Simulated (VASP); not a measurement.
# WS2 in VASP: a series of runs, part 2 of 2

VASP 6.6.1.

**3. Single point, HSE06 (uniaxial y strain -2.5%)**

Contents of POSCAR:

```
WS2
1.0
    3.1803124565      0.0000000000      0.0000000000
   -1.5901562283      2.6853755948      0.0000000000
    0.0000000000      0.0000000000     30.8325707176
W S
1 2
Direct
    0.3323483633      0.6646967267      0.2918991116
    0.6671591517      0.3343183033      0.3429161681
    0.6671591517      0.3343183033      0.2408820550
```

Contents of INCAR.step1:

```
  PREC = Accurate
  ENCUT = 520
  EDIFF = 1E-5
  ISMEAR = 0
  SIGMA = 0.01
  LREAL = False
  LASPH = True
  NELM = 80
  ALGO = Normal
  ISIF = 2
  LWAVE = True
  LCHARG = False
  LDIPOL = True
  IDIPOL = 3
  DIPOL = 0.5 0.5 0.292
  GGA = PE
  NBANDS = 20
```

Contents of INCAR.step2:

```
  PREC = Accurate
  ENCUT = 520
  EDIFF = 1E-6
  ISMEAR = 0
  SIGMA = 0.01
  LREAL = False
  LASPH = True
  NELM = 80
  ALGO = Normal
  ISIF = 2
  LWAVE = False
  LCHARG = False
  LDIPOL = True
  IDIPOL = 3
  DIPOL = 0.5 0.5 0.292
  GGA = PE
  LHFCALC = True
  HFSCREEN = 0.2079
  PRECFOCK = Normal
  ISTART = 1
  NBANDS = 20
```

Contents of KPOINTS:

```
regular mesh
0
Gamma
  6 6 1
```

Potentials or basis: VASP PAW PBE potentials, release 64 (W_sv, S).

Command:

```console
cat potpaw_PBE.64/W_sv/POTCAR potpaw_PBE.64/S/POTCAR > POTCAR
cp INCAR.step1 INCAR
mpirun -np 1 vasp_std > vasp.out
cp INCAR.step2 INCAR
mpirun -np 1 vasp_std > vasp.out
```

OUTCAR:

```text
PREC = Accurate
   ENCUT = 520
   EDIFF = 1E-6
   ISMEAR = 0
   LREAL = False
   LASPH = True
   NELM = 80
   ISIF = 2
   GGA = PE
   LHFCALC = True
   HFSCREEN = 0.2079
   PRECFOCK = Normal
   ISTART = 1

 ion  position               nearest neighbor table
   1  0.332  0.665  0.292-   2 2.39   3 2.39   2 2.41   2 2.41   3 2.41   3 2.41
   2  0.667  0.334  0.343-   1 2.39   1 2.41   1 2.41
   3  0.667  0.334  0.241-   1 2.39   1 2.41   1 2.41

  Warning from LATTYP: Monoclinic adjustment (A1->A3, A2->A1, A3->A2)!
  LATTYP: Found a base centered orthorhombic cell.
 ALAT       =     3.1803124565
 B/A-ratio  =     1.6887495374
 C/A-ratio  =     9.6948243732

  Lattice vectors:

 A1 = (   1.5901562283,  -2.6853755948,   0.0000000000)
 A2 = (   1.5901562282,   2.6853755948,   0.0000000000)
 A3 = (   0.0000000000,   0.0000000000,  30.8325707176)

Analysis of symmetry for initial positions (statically):
=====================================================================
 Subroutine PRICEL returns:
 Original cell was already a primitive cell.

 Routine SETGRP: Setting up the symmetry group for a
 base centered orthorhombic supercell.

 Subroutine GETGRP returns: Found  4 space group operations
 (whereof  2 operations were pure point group operations)
 out of a pool of  8 trial point group operations.

The static configuration has the point symmetry C_1h.
 The point group associated with its full space group is C_2v.

Analysis of symmetry for dynamics (positions and initial velocities):
=====================================================================
 Subroutine PRICEL returns:
 Original cell was already a primitive cell.

 Routine SETGRP: Setting up the symmetry group for a
 base centered orthorhombic supercell.

 Subroutine GETGRP returns: Found  4 space group operations
 (whereof  2 operations were pure point group operations)
 out of a pool of  8 trial point group operations.

The dynamic configuration has the point symmetry C_1h.
 The point group associated with its full space group is C_2v.

 Subroutine INISYM returns: Found  4 space group operations
 (whereof  2 operations are pure point group operations),
 and found     1 'primitive' translations

----------------------------------------------------------------------------------------

                                     Primitive cell

  volume of cell :     263.3204

  direct lattice vectors                    reciprocal lattice vectors
     3.180312456  0.000000000  0.000000000     0.314434513  0.186193693  0.000000000
    -1.590156228  2.685375595  0.000000000     0.000000000  0.372387387  0.000000000
     0.000000000  0.000000000 30.832570718     0.000000000  0.000000000  0.032433235

  length of vectors
     3.180312456  3.120871499 30.832570718     0.365427359  0.372387387  0.032433235

  position of ions in fractional coordinates (direct lattice)
     0.332348363  0.664696727  0.291899112
     0.667159152  0.334318303  0.342916168
     0.667159152  0.334318303  0.240882055

  ion indices of the primitive-cell ions
   primitive index   ion index
                 1           1
                 2           2
                 3           3

----------------------------------------------------------------------------------------

 KPOINTS: regular mesh

[... 41 lines left out ...]
   dimension x,y,z NGXF=    48 NGYF=   48 NGZF=  480
   ions per type =               1   2
   NGX,Y,Z   is equivalent  to a cutoff of  12.55, 12.78, 12.94 a.u.
   NGXF,Y,Z  is equivalent  to a cutoff of  25.09, 25.57, 25.88 a.u.
 SYSTEM =  unknown system
   PREC   = accura    normal or accurate (medium, high low for compatibility)
   ISTART =      1    job   : 0-new  1-cont  2-samecut
   ICHARG =      0    charge: 1-file 2-atom 10-const
   ISPIN  =      1    spin polarized calculation?
   LNONCOLLINEAR =      F non collinear calculations
   LSORBIT =      F    spin-orbit coupling
   LASPH  =      T    aspherical Exc in radial PAW
   ENCUT  =  520.0 eV  38.22 Ry    6.18 a.u.   5.91  5.80 57.33*2*pi/ulx,y,z
   NELM   =     80;   NELMIN=  2; NELMDL=  0     # of ELM steps
   EDIFF  = 0.1E-05   stopping-criterion for ELM
   LREAL  =      F    real-space projection
   EDIFFG = 0.1E-04   stopping-criterion for IOM
   NSW    =      0    number of steps for IOM
   IBRION =     -1    ionic relax: 0-MD 1-quasi-New 2-CG
   NFREE  =      0    steps in history (QN), initial steepest desc. (CG)
   ISIF   =      2    stress and relaxation
   ISYM   =      3    0-nonsym 1-usesym 2-fastsym
   POTIM  = 0.5000    time-step for ionic-motion
   TEBEG  =    0.0;   TEEND  =   0.0 temperature during run
   PSTRESS=    0.0 pullay stress
   NELECT =      26.0000    total number of electrons
   NUPDOWN=      -1.0000    fix difference up-down
   EMIN   =  10.00;   EMAX   =-10.00  energy-range for DOS
   EFERMI =   0.00;   METHOD = LEGACY
   ISMEAR =     0;   SIGMA  =   0.01  broadening in eV -4-tet -1-fermi 0-gaus
   EFERMI_NEDOS =   21; number of points for ismear=-14 and -15
   IALGO  =     38    algorithm
   IMIX   =      1    mixing-type and parameters
     AMIX     =   0.40;   BMIX     =  1.00
     AMIX_MAG =   1.60;   BMIX_MAG =  1.00
  volume/ion in A,a.u.               =      87.77       592.32
  Fermi-wavevector in a.u.,A,eV,Ry     =   0.756666  1.429892  7.789934  0.572544
  Thomas-Fermi vector in A             =   1.854839
   LORBIT       =      0    0 simple, 1 ext, 2 COOP (PROOUT), +10 PAW based schemes
   GGA     = PE    functional components
   LHFCALC =     T    Hartree Fock is set to
   PRECFOCK=normal    Normal, Fast or Accurate (Low or Medium for compatibility)
   ENCUT4O =  -1.0   cutoff for four orbital integrals eV
   NKREDX  =     1    reduce k-point grid by
   NKREDY  =     1    reduce k-point grid by
   NKREDZ  =     1    reduce k-point grid by
   AEXX    =    0.2500 exact exchange contribution
   HFSCREEN=    0.2079 screening length (either q_TF or 0.3 A-1)
   HFSCREENC=   0.2079 screening length for correlation (either q_TF or 0.3 A-1)
   ENCUTFOCK=  -1.0 apply spherical cutoff to Coloumb kernel
   IVDW    =     0    specifies the selected vdW correction
   LEPSILON=     F    determine dielectric tensor
   LRPA    =     F    only Hartree local field effects (RPA)
 non-spin polarized calculation
 Gauss-broadening in eV      SIGMA  =   0.01
  energy-cutoff  :      520.00
  volume of cell :      263.32
 maximum number of plane-waves:      7130
  NGX = 18; NGY = 18; NGZ =180

 number of electron      25.9999999 magnetization

 dipolmoment           0.000000      0.000000     -0.000001 electrons x Angstroem

 Free energy of the ion-electron system (eV)
  ---------------------------------------------------
  ext. energy  EPLUGINS =         0.00000000
  ---------------------------------------------------
  free energy    TOTEN  =       -28.10435263 eV

  energy without entropy =      -28.10435263  energy(sigma->0) =      -28.10435263

 E-fermi :  -3.3536     XC(G=0):  -2.0845

 val. band max:       -3.5116943168   @ k =   0.3333   0.3333   0.0000
 cond. band min:      -1.0205699292   @ k =   0.3333   0.3333   0.0000
 fundamental gap:      2.4911243876
 Fermi energy:        -3.3535805126

 k-point     1 :       0.0000    0.0000    0.0000
  band No.  band energies     occupation
      1     -81.4947      2.00000
      2     -44.3139      2.00000
      3     -44.0911      2.00000
      4     -44.0478      2.00000
      5     -20.0960      2.00000
      6     -18.2858      2.00000
[... 288 lines left out ...]
     19       4.9041      0.00000
     20       5.3164      0.00000

------------------------ aborting loop because EDIFF is reached ----------------------------------------

 vacuum level on the upper side and lower side of the slab       (xc-potential included)         0.000         0.000

  FORCE on cell =-STRESS in cart. coord.  units (eV):
  Direction    XX          YY          ZZ          XY          YZ          ZX
  --------------------------------------------------------------------------------------
  -------------------------------------------------------------------------------------
  Total       -0.6172881      1.1528375     -0.8453234     -0.0000000      0.0000000      0.0000000
  in kB       -3.7558994      7.0144581     -5.1433838     -0.0000000      0.0000000      0.0000000
  external PRESSURE =      -0.6282750 kB  Pullay stress =       0.0000000 kB

 VOLUME and BASIS-vectors are now :
 -----------------------------------------------------------------------------
  energy-cutoff  :      520.00
  volume of cell :      263.32
      direct lattice vectors                 reciprocal lattice vectors
     3.180312456  0.000000000  0.000000000     0.314434513  0.186193693  0.000000000
    -1.590156228  2.685375595  0.000000000     0.000000000  0.372387387  0.000000000
     0.000000000  0.000000000 30.832570718     0.000000000  0.000000000  0.032433235

 POSITION                                       TOTAL-FORCE (eV/Angst)
 -----------------------------------------------------------------------------------
     -0.00000      1.78496      9.00000        -0.000000      0.012109      0.000000
      1.59016      0.89777     10.57299         0.000000     -0.006054     -0.257695
      1.59016      0.89777      7.42701         0.000000     -0.006054      0.257695
 -----------------------------------------------------------------------------------
    total drift:                                0.000000      0.000043     -0.000020

  FREE ENERGIE OF THE ION-ELECTRON SYSTEM (eV)
  ---------------------------------------------------
  free  energy   TOTEN  =       -28.1043526309 eV

  energy  without entropy=      -28.1043526309  energy(sigma->0) =      -28.10435263

 vacuum level on the upper side and lower side of the slab         2.522         2.522
```

Run time: 87 min. Hardware: 1 thread of Oxide Virtual Turin-like, shared host; peak memory 0.51 GiB.

What came out:

- Free energy: -28.1044 eV
- Largest force: 0.258 eV/Å
- Band gap on the k mesh: 2.49 eV

Forces in eV/Å, atoms in the order of the input:
```
W    0.000  0.012  0.000
S    0.000 -0.006 -0.258
S    0.000 -0.006  0.258
```

Levels at points of the mesh, in eV from the valence-band top:
```tsv
k point	band 9	band 10	band 11	band 12	band 13	band 14	band 15	band 16	band 17	band 18
(0.00, 0.00, 0.00)	-3.08	-2.64	-1.87	-1.67	-0.22	3.64	3.68	3.81	3.97	5.68
(0.50, 0.00, 0.00)	-5.17	-3.79	-2.69	-1.36	-1.24	3.67	4.19	4.96	5.79	6.09
(0.00, 0.50, 0.00)	-5.13	-4.10	-2.59	-1.65	-1.09	3.78	4.15	4.83	5.67	6.21
```

Caveat: the cell differs from its parent crystal (uniaxial y strain -2.5%); the PAW data sets were made with another functional, which shifts forces and pressure a little; spin-orbit coupling is left out, which moves the levels of the heavy elements.
